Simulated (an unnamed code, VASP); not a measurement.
## One calculation of ZnSe, two programs

INCAR

```
SYSTEM = ZnSe
ALGO = Normal
EDIFF = 1E-6
ENCUT = 520
ISIF = 2
ISMEAR = 0
LASPH = .TRUE.
LCHARG = .TRUE.
LELF = .TRUE.
LREAL = .FALSE.
LVHAR = .TRUE.
LWAVE = .FALSE.
NBANDS = 16
NELM = 80
PREC = Accurate
SIGMA = 0.05
```

The input KPOINTS:

```
k-points
0
G
  10 10 10
  0 0 0
```

The input POSCAR:

```
ZnSe
1.0
    0.0000000000      2.5604686950      3.0715795286
    3.0715795286      0.0000000000      3.0715795286
    3.0715795286      2.5604686950      0.0000000000
Zn Se
1 1
Direct
    0.0000000000      0.0000000000      0.0000000000
    0.7500000000      0.7500000000      0.7500000000
```

Input for the unnamed code:

```yaml
crystal:
  lattice:
    - [0.0, 2.560468695, 3.0715795286]
    - [3.0715795286, 0.0, 3.0715795286]
    - [3.0715795286, 2.560468695, 0.0]
  atoms:
    - { symbol: Zn, position: [0.0, 0.0, 0.0] }
    - { symbol: Se, position: [0.75, 0.75, 0.75] }
basis:
  ecutwfc: 520.0
kpoints:
  mp_grid: { grid: [10, 10, 10] }
hamiltonian:
  xc: lda
  pseudopotentials: { kind: paw, paw: { folder: soft_1 } }
scf:
  occupations: { method: gaussian, width: 0.05 }
output:
  forces: true
  stress: true
  eigenvalues: true
```

Alike in both runs: task single point; functional LDA; k mesh 10 × 10 × 10; occupations gaussian, width 0.05 eV; no spin polarisation.

|  | VASP | unnamed code |
| --- | --- | --- |
| version | VASP 6.6.1 | unnamed code |
| potentials or method | VASP PAW LDA potentials, release 64 (Zn, Se), cutoff 520 eV | scalar-relativistic, plane waves, PAW |
| valence electrons in the cell | 18 | 28 |

VASP gave:

```
gap on the k mesh at the Fermi level (eV)                     : 0.43
least direct gap on the mesh (eV)                             : 0.43
pressure (GPa)                                                : -6.6
traceless stress, the component that is largest in VASP (GPa) : 3.67
```

Estimate the unnamed code's values.

gap on the k mesh at the Fermi level (eV): 0.40; least direct gap on the mesh (eV): 0.40; pressure (GPa): -6.8; traceless stress, the component that is largest in VASP (GPa): 3.71.

LDA's correlation is that of Perdew and Zunger in VASP and of Perdew and Wang (1992) in the unnamed code. VASP's potentials hold 18 valence electrons a cell and the unnamed code's 28, so a difference there can come from the potentials and not from the codes.

Time and hardware:

|  | unnamed code | VASP |
| --- | --- | --- |
| wall time | 9 s | not given |
| run on | 1 thread | 1 core |
| processor | Intel Xeon 6975P-C (Granite Rapids) | Intel Xeon 6975P-C (Granite Rapids) |
| launch command | `dft run input.yaml --threads 1 --pin off --max-ram 2048MiB --backend cpu --events-out ev --progress --plain --runs-dir out` | `mpirun -np 1 vasp_std > vasp.out` |

Each time is that of a single run on a host shared with other jobs, which can slow it. A run may also have computed things that aren't shown. The unnamed code was a development build.
